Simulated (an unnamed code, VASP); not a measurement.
# TiGe4 in VASP and in the unnamed code

```
Ti Ge
1.0
     3.52503    0.00000    0.00000
     0.00000    3.52503    0.00000
     0.00000    0.00000    7.78168
Ti Ge
1 4
Cartesian
  0.0000 0.0000 3.8908
  0.0000 0.0000 0.0000
  1.7625 1.7625 2.5969
  1.7625 1.7625 5.1847
  1.7625 1.7625 0.0000
```

Alike in both runs: task single point; functional PBE; k mesh 6 × 6 × 2; occupations gaussian, width 0.1 eV; collinear spin.

|  | VASP | unnamed code |
| --- | --- | --- |
| version | VASP 6.6.1 | unnamed code |
| potentials or method | VASP PAW PBE potentials, release 64 (Ti_sv, Ge_d) | scalar-relativistic, plane waves, PAW |
| plane-wave cutoff (eV) | 500 | 420 |
| valence electrons in the cell | 68 | 68 |

The unnamed code gave:

- gap on the k mesh at the Fermi level (eV): none
- pressure (GPa): 0.1
- traceless stress, the component that is largest in VASP (GPa): 0.07
- rms of the force components (eV/Å): 0.010
- net moment per atom (μB): 0.00

Estimate VASP's values.

gap on the k mesh at the Fermi level (eV): none; pressure (GPa): 0.1; traceless stress, the component that is largest in VASP (GPa): 0.06; rms of the force components (eV/Å): 0.011; net moment per atom (μB): 0.00.

Atom by atom the forces differ by 0.000 eV/Å (rms over components). A gap of «none» marks a metal or a gap that the smearing closes. The unnamed code's warnings: seeded moment not kept.

The k mesh is coarse, so the values compare programs but aren't converged.

Cost of the runs:

|  | VASP | unnamed code |
| --- | --- | --- |
| wall time | not given | 41 s |
| run on | 1 core | 1 thread |
| processor | virtual AMD Turin | Intel Xeon at 2.5 GHz (Skylake/Cascade Lake) |
| launch command | `mpirun -np 1 vasp_std > vasp.out` | `dft run input.yaml --threads 1 --pin off --max-ram 2560MiB --backend cpu --events-out ev --progress --plain --runs-dir out` |

Each time is that of a single run on a host shared with other jobs, which can slow it. A time includes anything else that the run computed. The unnamed code was a development build.
